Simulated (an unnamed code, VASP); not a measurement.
**BAs in VASP and in the unnamed code**

INCAR

```
SYSTEM = BAs
ALGO = Normal ; EDIFF = 1E-7
ENCUT = 520 ; GGA = PE
ISIF = 2 ; ISMEAR = -1
LASPH = .TRUE. ; LCHARG = .FALSE.
LREAL = .FALSE. ; LWAVE = .FALSE.
NBANDS = 11 ; NELM = 80
PREC = Accurate ; SIGMA = 0.02
```

The input KPOINTS:

```
k-points
0
G
  10 10 10
  0 0 0
```

Contents of POSCAR:

```
BAs
1.0
   -0.0569994677      2.4066241645      2.4066241645
    2.4066241645     -0.0569994677      2.4066241645
    2.4066241645      2.4066241645     -0.0569994677
B As
1 1
Direct
   -0.0008363756     -0.0008363756     -0.0008363756
    0.2508363756      0.2508363756      0.2508363756
```

Input for the unnamed code:

```yaml
crystal:
  lattice:
    - [-0.0569994677, 2.4066241645, 2.4066241645]
    - [2.4066241645, -0.0569994677, 2.4066241645]
    - [2.4066241645, 2.4066241645, -0.0569994677]
  atoms:
    - { symbol: B, position: [-0.0008363756, -0.0008363756, -0.0008363756] }
    - { symbol: As, position: [0.2508363756, 0.2508363756, 0.2508363756] }
kpoints:
  mp_grid: { grid: [10, 10, 10] }
  band_path:
    path:
      - [0.0, 0.0, 0.0]
      - [-0.5, -0.5, 0.0]
      - [-0.375, -0.375, 0.25]
      - [-0.375, 0.0, 0.375]
      - [0.0, 0.0, 0.5]
      - [-0.5, -0.25, 0.25]
      - [0.0, 0.408854, 0.408854]
    npoints: 1
hamiltonian:
  xc: pbe
scf:
  occupations: { method: fermi_dirac, width: 0.02 }
  n_extra_bands: 4
output:
  forces: true
  stress: true
  eigenvalues: true
```

Change from the starting cell: epitaxial_111 strain +3.0%.

Alike in both runs: task single point; functional PBE; k mesh 10 × 10 × 10; occupations fermi-dirac, width 0.02 eV; no spin polarisation.

|  | VASP | unnamed code |
| --- | --- | --- |
| version | VASP 6.6.1 | unnamed code |
| potentials or method | VASP PAW PBE potentials, release 64 (B, As) | plane waves, PAW |
| plane-wave cutoff (eV) | 520 | 420 |
| valence electrons in the cell | 8 | 18 |

|  | VASP | unnamed code | unnamed code less VASP |
| --- | --- | --- | --- |
| gap on the k mesh at the Fermi level (eV) | 1.07 | 1.08 | +0.008 |
| pressure (GPa) | -3.9 | -4.4 | -0.50 |
| traceless stress, the component that is largest in VASP (GPa) | 3.21 | 3.18 | -0.024 |
| rms of the force components (eV/Å) | 0.022 | 0.017 | -0.0051 |

Atom by atom the forces differ by 0.005 eV/Å (rms over components). The functional is the same, so the differences come from potentials, cutoffs and numerics. VASP's potentials hold 8 valence electrons a cell and the unnamed code's 18, so a difference there can come from the potentials and not from the codes.

Time and hardware:

- unnamed code: 1.8 s of wall time on 2 threads of an AMD EPYC 7R13 (Zen 3), started by `dft run input.yaml --threads 2 --pin off --max-ram 29491MiB --backend cpu --events-out ev --progress --plain --runs-dir out`.

Each run was timed once on a shared host, so it is rough. A run may also have computed things that aren't shown. The unnamed code was a development build. These times show the scale of the cost.
